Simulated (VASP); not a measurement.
# SiC (r_r2.a) in VASP: single point with r2SCAN+rVV10

Aim: the single point of SiC (r_r2.a) with r2SCAN+rVV10.

Program: VASP 6.6.1. These are calculated values, not measurements. Logs are shortened: lines on timing, memory, paths and dates and some standing lists are left out, and cuts for length are marked.

## 1. The cell of the first run

The cell holds a slab with vacuum, 2 atoms: a = 3.045 Å, b = 3.045 Å, c = 22.600 Å, α = 90.00°, β = 90.00°, γ = 120.00°.

## 2. Single point, r2SCAN+rVV10

File POSCAR:

```
SiC
1.0
    3.0451848629      0.0000000000      0.0000000000
   -1.5225924315      2.6372074505      0.0000000000
    0.0000000000      0.0000000000     22.6000000000
Si C
1 1
Direct
    0.3333333333      0.6666666667      0.3229779970
    0.6666666667      0.3333333333      0.3226719164
```

File INCAR.step1:

```
  PREC = Accurate
  ENCUT = 580
  ISMEAR = 0
  SIGMA = 0.04
  LREAL = False
  LASPH = True
  NELM = 120
  LDIPOL = True
  IDIPOL = 3
  DIPOL = 0.5 0.5 0.323
  NBANDS = 11
  GGA = PE
  ALGO = Normal
  EDIFF = 1E-5
  LWAVE = True
  LCHARG = False
  GGA_COMPAT = False
  NELMDL = -8
```

File INCAR.step2:

```
  PREC = Accurate
  ENCUT = 580
  EDIFF = 1E-6
  ISMEAR = 0
  SIGMA = 0.04
  LREAL = False
  LASPH = True
  NELM = 120
  ALGO = Normal
  ISIF = 2
  LWAVE = False
  LCHARG = False
  LDIPOL = True
  IDIPOL = 3
  DIPOL = 0.5 0.5 0.323
  METAGGA = R2SCAN
  LMIXTAU = True
  LUSE_VDW = True
  IVDW_NL = 2
  BPARAM = 11.95
  CPARAM = 0.0093
  NBANDS = 11
  ISTART = 1
  GGA_COMPAT = False
```

File KPOINTS:

```
Automatic mesh
0
Gamma
  12 12 1
```

Potentials or basis: VASP PAW PBE potentials, release 64 (Si, C).

Launch:

```sh
$ cat potpaw_PBE.64/Si/POTCAR potpaw_PBE.64/C/POTCAR > POTCAR
$ cp INCAR.step1 INCAR
$ mpirun -np 1 vasp_std > vasp.out
$ cp INCAR.step2 INCAR
$ mpirun -np 1 vasp_std > vasp.out
```

OUTCAR:

```text
PREC = Accurate
   ENCUT = 580
   EDIFF = 1E-6
   ISMEAR = 0
   LREAL = False
   LASPH = True
   NELM = 120
   ISIF = 2
   METAGGA = R2SCAN
   IVDW_NL = 2
   BPARAM = 11.95
   ISTART = 1

 ion  position               nearest neighbor table
   1  0.333  0.667  0.323-   2 1.76   2 1.76   2 1.76
   2  0.667  0.333  0.323-   1 1.76   1 1.76   1 1.76

  LATTYP: Found a hexagonal cell.
 ALAT       =     3.0451848629
 C/A-ratio  =     7.4215527193

  Lattice vectors:

 A1 = (   3.0451848629,   0.0000000000,   0.0000000000)
 A2 = (  -1.5225924315,   2.6372074505,   0.0000000000)
 A3 = (   0.0000000000,   0.0000000000,  22.6000000000)

Analysis of symmetry for initial positions (statically):
=====================================================================
 Subroutine PRICEL returns:
 Original cell was already a primitive cell.

 Routine SETGRP: Setting up the symmetry group for a
 hexagonal supercell.

 Subroutine GETGRP returns: Found  6 space group operations
 (whereof  6 operations were pure point group operations)
 out of a pool of 24 trial point group operations.

The static configuration has the point symmetry C_3v.

Analysis of symmetry for dynamics (positions and initial velocities):
=====================================================================
 Subroutine PRICEL returns:
 Original cell was already a primitive cell.

 Routine SETGRP: Setting up the symmetry group for a
 hexagonal supercell.

 Subroutine GETGRP returns: Found  6 space group operations
 (whereof  6 operations were pure point group operations)
 out of a pool of 24 trial point group operations.

The dynamic configuration has the point symmetry C_3v.

 Subroutine INISYM returns: Found  6 space group operations
 (whereof  6 operations are pure point group operations),
 and found     1 'primitive' translations

----------------------------------------------------------------------------------------

                                     Primitive cell

  volume of cell :     181.4957

  direct lattice vectors                    reciprocal lattice vectors
     3.045184863  0.000000000  0.000000000     0.328387288  0.189594489  0.000000000
    -1.522592431  2.637207451  0.000000000     0.000000000  0.379188979  0.000000000
     0.000000000  0.000000000 22.600000000     0.000000000  0.000000000  0.044247788

  length of vectors
     3.045184863  3.045184863 22.600000000     0.379188979  0.379188979  0.044247788

  position of ions in fractional coordinates (direct lattice)
     0.333333333  0.666666667  0.322977997
     0.666666667  0.333333333  0.322671916

  ion indices of the primitive-cell ions
   primitive index   ion index
                 1           1
                 2           2

----------------------------------------------------------------------------------------

 KPOINTS: Automatic mesh

Automatic generation of k-mesh.
 Grid dimensions read from file:
 generate k-points for:   12   12    1

 Generating k-lattice:

  Cartesian coordinates                     Fractional coordinates (reciprocal lattice)
     0.027365607  0.015799541  0.000000000     0.083333333  0.000000000  0.000000000
     0.000000000  0.031599082  0.000000000     0.000000000  0.083333333  0.000000000
     0.000000000  0.000000000  0.044247788     0.000000000  0.000000000  1.000000000

  Length of vectors
     0.031599082  0.031599082  0.044247788

  Shift w.r.t. Gamma in fractional coordinates (k-lattice)
     0.000000000  0.000000000  0.000000000

 Subroutine IBZKPT returns following result:
 ===========================================

 Found     19 irreducible k-points:

 Following reciprocal coordinates:
            Coordinates               Weight
  0.000000  0.000000  0.000000      1.000000
  0.083333 -0.000000  0.000000      6.000000
  0.166667  0.000000  0.000000      6.000000
  0.250000 -0.000000  0.000000      6.000000
  0.333333 -0.000000  0.000000      6.000000
  0.416667 -0.000000  0.000000      6.000000
[... 11 lines left out ...]
  0.333333  0.250000  0.000000     12.000000
  0.333333  0.333333  0.000000      2.000000
   k-points           NKPTS =     19   k-points in BZ     NKDIM =     19   number of bands    NBANDS=     11
   number of dos      NEDOS =    301   number of ions     NIONS =      2
   total plane-waves  NPLWV = 103680
   dimension x,y,z NGX =    24 NGY =   24 NGZ =  180
   dimension x,y,z NGXF=    48 NGYF=   48 NGZF=  360
   ions per type =               1   1
   NGX,Y,Z   is equivalent  to a cutoff of  13.10, 13.10, 13.24 a.u.
   NGXF,Y,Z  is equivalent  to a cutoff of  26.20, 26.20, 26.48 a.u.
 SYSTEM =  unknown system
   PREC   = accura    normal or accurate (medium, high low for compatibility)
   ISTART =      1    job   : 0-new  1-cont  2-samecut
   ICHARG =      0    charge: 1-file 2-atom 10-const
   ISPIN  =      1    spin polarized calculation?
   LNONCOLLINEAR =      F non collinear calculations
   LSORBIT =      F    spin-orbit coupling
   LASPH  =      T    aspherical Exc in radial PAW
   ENCUT  =  580.0 eV  42.63 Ry    6.53 a.u.   5.98  5.98 44.38*2*pi/ulx,y,z
   NELM   =    120;   NELMIN=  2; NELMDL=  0     # of ELM steps
   EDIFF  = 0.1E-05   stopping-criterion for ELM
   LREAL  =      F    real-space projection
   EDIFFG = 0.1E-04   stopping-criterion for IOM
   NSW    =      0    number of steps for IOM
   IBRION =     -1    ionic relax: 0-MD 1-quasi-New 2-CG
   NFREE  =      0    steps in history (QN), initial steepest desc. (CG)
   ISIF   =      2    stress and relaxation
   ISYM   =      2    0-nonsym 1-usesym 2-fastsym
   POTIM  = 0.5000    time-step for ionic-motion
   TEBEG  =    0.0;   TEEND  =   0.0 temperature during run
   PSTRESS=    0.0 pullay stress
   NELECT =       8.0000    total number of electrons
   NUPDOWN=      -1.0000    fix difference up-down
   EMIN   =  10.00;   EMAX   =-10.00  energy-range for DOS
   EFERMI =   0.00;   METHOD = LEGACY
   ISMEAR =     0;   SIGMA  =   0.04  broadening in eV -4-tet -1-fermi 0-gaus
   EFERMI_NEDOS =   21; number of points for ismear=-14 and -15
   IALGO  =     38    algorithm
   IMIX   =      4    mixing-type and parameters
     AMIX     =   0.40;   BMIX     =  1.00
     AMIX_MAG =   1.60;   BMIX_MAG =  1.00
  volume/ion in A,a.u.               =      90.75       612.40
  Fermi-wavevector in a.u.,A,eV,Ry     =   0.578295  1.092819  4.550128  0.334425
  Thomas-Fermi vector in A             =   1.621543
   LORBIT       =      0    0 simple, 1 ext, 2 COOP (PROOUT), +10 PAW based schemes
   METAGGA = R2SCAN    functional components
   LHFCALC =     F    Hartree Fock is set to
   AEXX    =    0.0000 exact exchange contribution
   IVDW_NL    =     2    kernel type
   BPARAM     =11.9500
   IVDW    =     0    specifies the selected vdW correction
   LEPSILON=     F    determine dielectric tensor
   LRPA    =     F    only Hartree local field effects (RPA)
 non-spin polarized calculation
 Gauss-broadening in eV      SIGMA  =   0.04
  energy-cutoff  :      580.00
  volume of cell :      181.50
 maximum number of plane-waves:      5814
 NGX is ok and might be reduce to    24
   NGX = 11   NGY = 11   NGZ = 89

 number of electron       7.9999999 magnetization

 dipolmoment           0.000000      0.000000     -0.001704 electrons x Angstroem

 Free energy of the ion-electron system (eV)
  ---------------------------------------------------
  ext. energy  EPLUGINS =         0.00000000
  ---------------------------------------------------
  free energy    TOTEN  =       -17.91210157 eV

  energy without entropy =      -17.91210157  energy(sigma->0) =      -17.91210157

 E-fermi :  -3.5058     XC(G=0):  -1.9202

 val. band max:       -3.6866869524   @ k =   0.3333   0.3333   0.0000
 cond. band min:      -0.7624264579   @ k =   0.5000  -0.0000   0.0000
 fundamental gap:      2.9242604945
 Fermi energy:        -3.5058204060

 k-point     1 :       0.0000    0.0000    0.0000
  band No.  band energies     occupation
      1     -18.3241      2.00000
      2      -7.7835      2.00000
      3      -5.0075      2.00000
      4      -5.0075      2.00000
      5      -0.2185      0.00000
      6       1.4143      0.00000
      7       1.6339      0.00000
      8       2.3850      0.00000
      9       2.4067      0.00000
     10       3.7134      0.00000
     11       3.9992      0.00000

 k-point     2 :       0.0833   -0.0000    0.0000
  band No.  band energies     occupation
      1     -18.2009      2.00000
      2      -7.6524      2.00000
      3      -5.5225      2.00000
      4      -5.1510      2.00000
      5      -0.0318      0.00000
      6       1.5546      0.00000
      7       1.7859      0.00000
      8       2.5449      0.00000
      9       2.5476      0.00000
     10       3.8590      0.00000
     11       4.1081      0.00000

 k-point     3 :       0.1667    0.0000    0.0000
  band No.  band energies     occupation
      1     -17.8358      2.00000
      2      -7.2632      2.00000
      3      -6.7791      2.00000
      4      -5.5075      2.00000
      5       0.4300      0.00000
      6       1.9579      0.00000
      7       2.2317      0.00000
      8       2.9105      0.00000
      9       2.9417      0.00000
     10       3.6570      0.00000
     11       4.2832      0.00000
[... 197 lines left out ...]
 k-point    18 :       0.3333    0.2500    0.0000
  band No.  band energies     occupation
      1     -14.8156      2.00000
      2     -11.1997      2.00000
      3      -9.1183      2.00000
      4      -3.9703      2.00000
      5      -0.4947      0.00000
      6       3.9138      0.00000
      7       4.2121      0.00000
      8       5.5118      0.00000
      9       7.0519      0.00000
     10       7.1287      0.00000
     11       7.3926      0.00000

 k-point    19 :       0.3333    0.3333    0.0000
  band No.  band energies     occupation
      1     -14.5832      2.00000
      2     -11.1382      2.00000
      3      -9.6735      2.00000
      4      -3.6867      2.00000
      5      -0.6687      0.00000
      6       3.7509      0.00000
      7       4.4350      0.00000
      8       6.0306      0.00000
      9       7.6340      0.00000
     10       8.5141      0.00000
     11       8.5307      0.00000

------------------------ aborting loop because EDIFF is reached ----------------------------------------

 vacuum level on the upper side and lower side of the slab       (xc-potential included)        -0.002         0.034

  FORCE on cell =-STRESS in cart. coord.  units (eV):
  Direction    XX          YY          ZZ          XY          YZ          ZX
  --------------------------------------------------------------------------------------
  -------------------------------------------------------------------------------------
  Total        1.3032832      1.3032832     -0.0207428     -0.0000000     -0.0000000     -0.0000000
  in kB       11.5049040     11.5049040     -0.1831100     -0.0000000     -0.0000000     -0.0000000
  external PRESSURE =       7.6088993 kB  Pullay stress =       0.0000000 kB

 VOLUME and BASIS-vectors are now :
 -----------------------------------------------------------------------------
  energy-cutoff  :      580.00
  volume of cell :      181.50
      direct lattice vectors                 reciprocal lattice vectors
     3.045184863  0.000000000  0.000000000     0.328387288  0.189594489  0.000000000
    -1.522592431  2.637207451  0.000000000     0.000000000  0.379188979  0.000000000
     0.000000000  0.000000000 22.600000000     0.000000000  0.000000000  0.044247788

 POSITION                                       TOTAL-FORCE (eV/Angst)
 -----------------------------------------------------------------------------------
     -0.00000      1.75814      7.29930        -0.000000      0.000000     -0.041909
      1.52259      0.87907      7.29239         0.000000     -0.000000      0.041909
 -----------------------------------------------------------------------------------
    total drift:                                0.000001     -0.000000     -0.000016

  FREE ENERGIE OF THE ION-ELECTRON SYSTEM (eV)
  ---------------------------------------------------
  free  energy   TOTEN  =       -17.9121015718 eV

  energy  without entropy=      -17.9121015718  energy(sigma->0) =      -17.91210157

 vacuum level on the upper side and lower side of the slab         1.517         1.551
```

It took 5.3 min on 1 thread of Intel Xeon Platinum 8375C at 2.90GHz (Ice Lake), shared host; peak memory 0.71 GiB.

Results:

```
Free energy            : -17.9121 eV
Largest force          : 0.042 eV/Å
Band gap on the k mesh : 2.92 eV, indirect (least direct gap 3.02 eV)
```

Forces in eV/Å, atoms in the order of the input:
```
Si   0.000  0.000 -0.042
C    0.000  0.000  0.042
```

Caveat: the PAW data sets were made with another functional, which shifts forces and pressure a little.
